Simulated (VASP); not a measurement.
# In3Te5 (R-3m) in VASP: single point with PBE

Aim: the single point of In3Te5 with PBE.

Program: VASP 6.6.1. These are calculated values, not measurements. Logs are shortened: lines on timing, memory, paths and dates and some standing lists are left out, and cuts for length are marked.

## 1. The cell of the first run

It takes space group R-3m (No. 166, trigonal). The conventional cell has a = 5.746 Å, b = 5.746 Å, c = 26.974 Å, α = 90.00°, β = 90.00°, γ = 120.00°. Within 4.0 Å of In (site symmetry 3m) lie 5 Te at 3.00 to 3.33 Å and 3 In at 3.72 Å. In (site symmetry -3m) has 8 Te at 3.62 to 4.31 Å and 6 In at 3.72 Å within 4.8 Å. Within 4.0 Å of Te (site symmetry 3m) lie 1 In at 3.00 Å and 6 Te at 3.32 to 3.34 Å. Te (site symmetry -3m) has 8 Te at 3.04 to 3.32 Å within 4.0 Å. Within 4.0 Å of Te (site symmetry 3m) lie 1 Te at 3.04 Å and 7 In at 3.13 to 3.62 Å.

The cell was generated, and may not be a known phase.

## 2. Single point, PBE

File INCAR:

```
SYSTEM = In3Te5
PREC     = Accurate       ! precision mode
ENCUT    = 500            ! plane-wave cutoff, eV
EDIFF    = 1E-6           ! SCF threshold, eV
ISMEAR   = 0              ! smearing method
SIGMA    = 0.2            ! smearing width, eV
LREAL    = .FALSE.        ! projectors in reciprocal space
LASPH    = .TRUE.         ! aspherical terms in the spheres
NELM     = 120            ! most SCF steps
ALGO     = Normal         ! electronic algorithm
ISIF     = 2              ! what is computed and relaxed
LWAVE    = .FALSE.        ! write WAVECAR
LCHARG   = .FALSE.        ! write CHGCAR
GGA      = PE             ! functional
NBANDS   = 44             ! bands
GGA_COMPAT= .FALSE.
```

File KPOINTS:

```
Automatic mesh
0
G
  3 3 3
  0 0 0
```

File POSCAR:

```
In3Te5
1.0
    2.8729753247      1.6587130790      8.9913403641
   -2.8729753247      1.6587130790      8.9913403641
    0.0000000000     -3.3174261523      8.9913403652
In Te
3 5
Direct
    0.2710077597      0.2710077597      0.2710077597
    0.7289922403      0.7289922403      0.7289922403
    0.0000000000      0.0000000000      0.0000000000
    0.8403622060      0.8403622060      0.8403622060
    0.1596377940      0.1596377940      0.1596377940
    0.5000000000      0.5000000000      0.5000000000
    0.6128544589      0.6128544589      0.6128544589
    0.3871455411      0.3871455411      0.3871455411
```

Potentials or basis: VASP PAW PBE potentials, release 64 (In_d, Te).

The run is started by

```sh
cat potpaw_PBE.64/In_d/POTCAR potpaw_PBE.64/Te/POTCAR > POTCAR
mpirun -np 1 vasp_std > vasp.out
```

OUTCAR:

```text
SYSTEM = In3Te5
   PREC = Accurate
   ENCUT = 500
   EDIFF = 1E-6
   ISMEAR = 0
   LREAL = .FALSE.
   LASPH = .TRUE.
   NELM = 120
   ISIF = 2
   GGA = PE

 ion  position               nearest neighbor table
   1  0.271  0.271  0.271-   5 3.00   8 3.13   7 3.33   7 3.33   7 3.33   3 3.72   3 3.72   3 3.72

   2  0.729  0.729  0.729-   4 3.00   7 3.13   8 3.33   8 3.33   8 3.33   3 3.72   3 3.72   3 3.72

   3  0.000  0.000  0.000-   7 3.62   8 3.62   7 3.62   7 3.62   8 3.62   8 3.62   1 3.72   2 3.72
                             1 3.72   2 3.72   1 3.72   2 3.72
   4  0.840  0.840  0.840-   2 3.00   6 3.32   6 3.32   6 3.32   5 3.34   5 3.34   5 3.34
   5  0.160  0.160  0.160-   1 3.00   6 3.32   6 3.32   6 3.32   4 3.34   4 3.34   4 3.34
   6  0.500  0.500  0.500-   7 3.04   8 3.04   5 3.32   5 3.32   4 3.32   4 3.32   5 3.32   4 3.32

   7  0.613  0.613  0.613-   6 3.04   2 3.13   1 3.33   1 3.33   1 3.33   3 3.62   3 3.62   3 3.62

   8  0.387  0.387  0.387-   6 3.04   1 3.13   2 3.33   2 3.33   2 3.33   3 3.62   3 3.62   3 3.62

  LATTYP: Found a trigonal (rhomboedric) cell.
 ALAT       =     9.5838154113
 COS(alpha) =     0.8202715178

  Lattice vectors:

 A1 = (   2.8729753247,   1.6587130790,   8.9913403641)
 A2 = (  -2.8729753247,   1.6587130790,   8.9913403641)
 A3 = (   0.0000000000,  -3.3174261523,   8.9913403652)

Analysis of symmetry for initial positions (statically):
=====================================================================
 Subroutine PRICEL returns:
 Original cell was already a primitive cell.

 Routine SETGRP: Setting up the symmetry group for a
 trigonal (rhombohedral) supercell.

 Subroutine GETGRP returns: Found 12 space group operations
 (whereof 12 operations were pure point group operations)
 out of a pool of 12 trial point group operations.

The static configuration has the point symmetry D_3d.

Analysis of symmetry for dynamics (positions and initial velocities):
=====================================================================
 Subroutine PRICEL returns:
 Original cell was already a primitive cell.

 Routine SETGRP: Setting up the symmetry group for a
 trigonal (rhombohedral) supercell.

 Subroutine GETGRP returns: Found 12 space group operations
 (whereof 12 operations were pure point group operations)
 out of a pool of 12 trial point group operations.

The dynamic configuration has the point symmetry D_3d.

 Subroutine INISYM returns: Found 12 space group operations
 (whereof 12 operations are pure point group operations),
 and found     1 'primitive' translations

----------------------------------------------------------------------------------------

                                     Primitive cell

  volume of cell :     257.0863

  direct lattice vectors                    reciprocal lattice vectors
     2.872975325  1.658713079  8.991340364     0.174035605  0.100479504  0.037072708
    -2.872975325  1.658713079  8.991340364    -0.174035605  0.100479504  0.037072708
     0.000000000 -3.317426152  8.991340365     0.000000000 -0.200959007  0.037072708

  length of vectors
     9.583815411  9.583815411  9.583815411     0.204349965  0.204349965  0.204349965

  position of ions in fractional coordinates (direct lattice)
     0.271007760  0.271007760  0.271007760
     0.728992240  0.728992240  0.728992240
     0.000000000  0.000000000  0.000000000
     0.840362206  0.840362206  0.840362206
     0.159637794  0.159637794  0.159637794
     0.500000000  0.500000000  0.500000000
     0.612854459  0.612854459  0.612854459
     0.387145541  0.387145541  0.387145541

  ion indices of the primitive-cell ions
   primitive index   ion index
                 1           1
                 2           2
                 3           3
                 4           4
                 5           5
                 6           6
                 7           7
                 8           8

----------------------------------------------------------------------------------------

 KPOINTS: Automatic mesh

Automatic generation of k-mesh.
 Grid dimensions read from file:
 generate k-points for:    3    3    3

 Generating k-lattice:

  Cartesian coordinates                     Fractional coordinates (reciprocal lattice)
     0.058011868  0.033493168  0.012357569     0.333333333  0.000000000  0.000000000
    -0.058011868  0.033493168  0.012357569     0.000000000  0.333333333  0.000000000
     0.000000000 -0.066986336  0.012357569     0.000000000  0.000000000  0.333333333

  Length of vectors
     0.068116655  0.068116655  0.068116655

  Shift w.r.t. Gamma in fractional coordinates (k-lattice)
     0.000000000  0.000000000  0.000000000

 Subroutine IBZKPT returns following result:
 ===========================================

 Found      6 irreducible k-points:

 Following reciprocal coordinates:
            Coordinates               Weight
  0.000000  0.000000  0.000000      1.000000
  0.333333  0.000000  0.000000      6.000000
  0.333333  0.333333  0.000000      6.000000
 -0.333333  0.333333  0.000000      6.000000
  0.333333  0.333333  0.333333      2.000000
 -0.333333  0.333333  0.333333      6.000000
   k-points           NKPTS =      6   k-points in BZ     NKDIM =      6   number of bands    NBANDS=     44
   number of dos      NEDOS =    301   number of ions     NIONS =      8
   total plane-waves  NPLWV = 343000
   dimension x,y,z NGX =    70 NGY =   70 NGZ =   70
   dimension x,y,z NGXF=   140 NGYF=  140 NGZF=  140
   ions per type =               3   5
   NGX,Y,Z   is equivalent  to a cutoff of  12.14, 12.14, 12.14 a.u.
   NGXF,Y,Z  is equivalent  to a cutoff of  24.29, 24.29, 24.29 a.u.
 SYSTEM =  In3Te5
   PREC   = accura    normal or accurate (medium, high low for compatibility)
   ISTART =      0    job   : 0-new  1-cont  2-samecut
   ICHARG =      2    charge: 1-file 2-atom 10-const
   ISPIN  =      1    spin polarized calculation?
   LNONCOLLINEAR =      F non collinear calculations
   LSORBIT =      F    spin-orbit coupling
   LASPH  =      T    aspherical Exc in radial PAW
   ENCUT  =  500.0 eV  36.75 Ry    6.06 a.u.  17.47 17.47 17.47*2*pi/ulx,y,z
   NELM   =    120;   NELMIN=  2; NELMDL= -5     # of ELM steps
   EDIFF  = 0.1E-05   stopping-criterion for ELM
   LREAL  =      F    real-space projection
   EDIFFG = 0.1E-04   stopping-criterion for IOM
   NSW    =      0    number of steps for IOM
   IBRION =     -1    ionic relax: 0-MD 1-quasi-New 2-CG
   NFREE  =      0    steps in history (QN), initial steepest desc. (CG)
   ISIF   =      2    stress and relaxation
   ISYM   =      2    0-nonsym 1-usesym 2-fastsym
   POTIM  = 0.5000    time-step for ionic-motion
   TEBEG  =    0.0;   TEEND  =   0.0 temperature during run
   PSTRESS=    0.0 pullay stress
   NELECT =      69.0000    total number of electrons
   NUPDOWN=      -1.0000    fix difference up-down
   EMIN   =  10.00;   EMAX   =-10.00  energy-range for DOS
   EFERMI =   0.00;   METHOD = LEGACY
   ISMEAR =     0;   SIGMA  =   0.20  broadening in eV -4-tet -1-fermi 0-gaus
   EFERMI_NEDOS =   21; number of points for ismear=-14 and -15
   IALGO  =     38    algorithm
   IMIX   =      4    mixing-type and parameters
     AMIX     =   0.40;   BMIX     =  1.00
     AMIX_MAG =   1.60;   BMIX_MAG =  1.00
  volume/ion in A,a.u.               =      32.14       216.86
  Fermi-wavevector in a.u.,A,eV,Ry     =   1.056002  1.995555 15.172416  1.115141
  Thomas-Fermi vector in A             =   2.191222
   LORBIT       =      0    0 simple, 1 ext, 2 COOP (PROOUT), +10 PAW based schemes
   GGA     = PE    functional components
   LHFCALC =     F    Hartree Fock is set to
   AEXX    =    0.0000 exact exchange contribution
   IVDW    =     0    specifies the selected vdW correction
   LEPSILON=     F    determine dielectric tensor
   LRPA    =     F    only Hartree local field effects (RPA)
 non-spin polarized calculation
 Gauss-broadening in eV      SIGMA  =   0.20
  energy-cutoff  :      500.00
  volume of cell :      257.09
 maximum number of plane-waves:      6555
 NGX is ok and might be reduce to    70

 number of electron      68.9999993 magnetization

 Free energy of the ion-electron system (eV)
  ---------------------------------------------------
  ext. energy  EPLUGINS =         0.00000000
  ---------------------------------------------------
  free energy    TOTEN  =       -23.39732999 eV

  energy without entropy =      -23.28115320  energy(sigma->0) =      -23.33924160

 E-fermi :   6.0247     XC(G=0):  -9.3202

 val. band max:        5.9685161158   @ k =   0.3333   0.3333   0.0000
 cond. band min:       6.0493789331   @ k =   0.3333   0.0000   0.0000
 fundamental gap:      0.0808628172
 Fermi energy:         6.0247392537

 k-point     1 :       0.0000    0.0000    0.0000
  band No.  band energies     occupation
      1      -8.5160      2.00000
      2      -8.5160      2.00000
      3      -8.5017      2.00000
      4      -8.4867      2.00000
      5      -8.4866      2.00000
      6      -8.4866      2.00000
[... 36 lines left out ...]
     43       9.0551      0.00000
     44      10.4664      0.00000

 k-point     2 :       0.3333    0.0000    0.0000
  band No.  band energies     occupation
      1      -8.5238      2.00000
      2      -8.5166      2.00000
      3      -8.5026      2.00000
      4      -8.4820      2.00000
      5      -8.4806      2.00000
      6      -8.4735      2.00000
[... 36 lines left out ...]
     43       9.3197      0.00000
     44       9.5148      0.00000

 k-point     3 :       0.3333    0.3333    0.0000
  band No.  band energies     occupation
      1      -8.5242      2.00000
      2      -8.5166      2.00000
      3      -8.5025      2.00000
      4      -8.4825      2.00000
      5      -8.4806      2.00000
      6      -8.4743      2.00000
[... 36 lines left out ...]
     43       9.5610      0.00000
     44      10.1454      0.00000

 k-point     4 :      -0.3333    0.3333    0.0000
  band No.  band energies     occupation
      1      -8.5171      2.00000
      2      -8.5162      2.00000
      3      -8.4958      2.00000
      4      -8.4957      2.00000
      5      -8.4747      2.00000
      6      -8.4708      2.00000
[... 36 lines left out ...]
     43      10.0851      0.00000
     44      10.2946      0.00000

 k-point     5 :       0.3333    0.3333    0.3333
  band No.  band energies     occupation
      1      -8.5161      2.00000
      2      -8.5161      2.00000
      3      -8.5081      2.00000
      4      -8.4864      2.00000
      5      -8.4864      2.00000
      6      -8.4792      2.00000
[... 36 lines left out ...]
     43       9.0562      0.00000
     44       9.7006      0.00000

 k-point     6 :      -0.3333    0.3333    0.3333
  band No.  band energies     occupation
      1      -8.5258      2.00000
      2      -8.5166      2.00000
      3      -8.5022      2.00000
      4      -8.4806      2.00000
      5      -8.4799      2.00000
      6      -8.4753      2.00000
[... 36 lines left out ...]
     43       9.1370      0.00000
     44       9.6734      0.00000

------------------------ aborting loop because EDIFF is reached ----------------------------------------

  FORCE on cell =-STRESS in cart. coord.  units (eV):
  Direction    XX          YY          ZZ          XY          YZ          ZX
  --------------------------------------------------------------------------------------
  -------------------------------------------------------------------------------------
  Total       -0.2970794     -0.2970794      0.1849312      0.0000000      0.0000000      0.0000000
  in kB       -1.8514169     -1.8514169      1.1525025      0.0000000      0.0000000      0.0000000
  external PRESSURE =      -0.8501104 kB  Pullay stress =       0.0000000 kB

 VOLUME and BASIS-vectors are now :
 -----------------------------------------------------------------------------
  energy-cutoff  :      500.00
  volume of cell :      257.09
      direct lattice vectors                 reciprocal lattice vectors
     2.872975325  1.658713079  8.991340364     0.174035605  0.100479504  0.037072708
    -2.872975325  1.658713079  8.991340364    -0.174035605  0.100479504  0.037072708
     0.000000000 -3.317426152  8.991340365     0.000000000 -0.200959007  0.037072708

 POSITION                                       TOTAL-FORCE (eV/Angst)
 -----------------------------------------------------------------------------------
      0.00000      0.00000      7.31017        -0.000000     -0.000000     -0.003600
      0.00000      0.00000     19.66385        -0.000000      0.000000      0.003600
      0.00000      0.00000      0.00000        -0.000000      0.000000     -0.000000
      0.00000      0.00000     22.66795        -0.000000     -0.000000     -0.005105
      0.00000      0.00000      4.30607        -0.000000      0.000000      0.005105
      0.00000      0.00000     13.48701         0.000000      0.000000     -0.000000
      0.00000      0.00000     16.53115        -0.000000      0.000000      0.003159
      0.00000      0.00000     10.44287        -0.000000     -0.000000     -0.003159
 -----------------------------------------------------------------------------------
    total drift:                               -0.000000     -0.000000      0.000000

  FREE ENERGIE OF THE ION-ELECTRON SYSTEM (eV)
  ---------------------------------------------------
  free  energy   TOTEN  =       -23.3973299893 eV

  energy  without entropy=      -23.2811532015  energy(sigma->0) =      -23.33924160
```

Wall time 5.4 min (1 thread of Intel Xeon (Emerald Rapids), shared host); peak memory 0.64 GiB.

Results:

```yaml
Free_energy: -23.3973 eV
Pressure: -0.1 GPa
Largest_force: 0.005 eV/Å
Band_gap_on_the_k_mesh: zero (an odd number of electrons rules out a gap without spin polarisation)
```

Forces on the atoms (eV/Å):
```
In   0.000  0.000 -0.004
In   0.000  0.000  0.004
In   0.000  0.000  0.000
Te   0.000  0.000 -0.005
Te   0.000  0.000  0.005
Te   0.000  0.000  0.000
Te   0.000  0.000  0.003
Te   0.000  0.000 -0.003
```

Caveat: the k points lie up to 0.43 Å⁻¹ apart, too coarse for converged energies and pressures of a metal; spin-orbit coupling is left out, which moves the levels of the heavy elements; an odd number of electrons without spin polarisation forces a metal; a magnetic or distorted state may lie lower.

The gap in the log of VASP goes by the Fermi energy; the results here count the filled bands.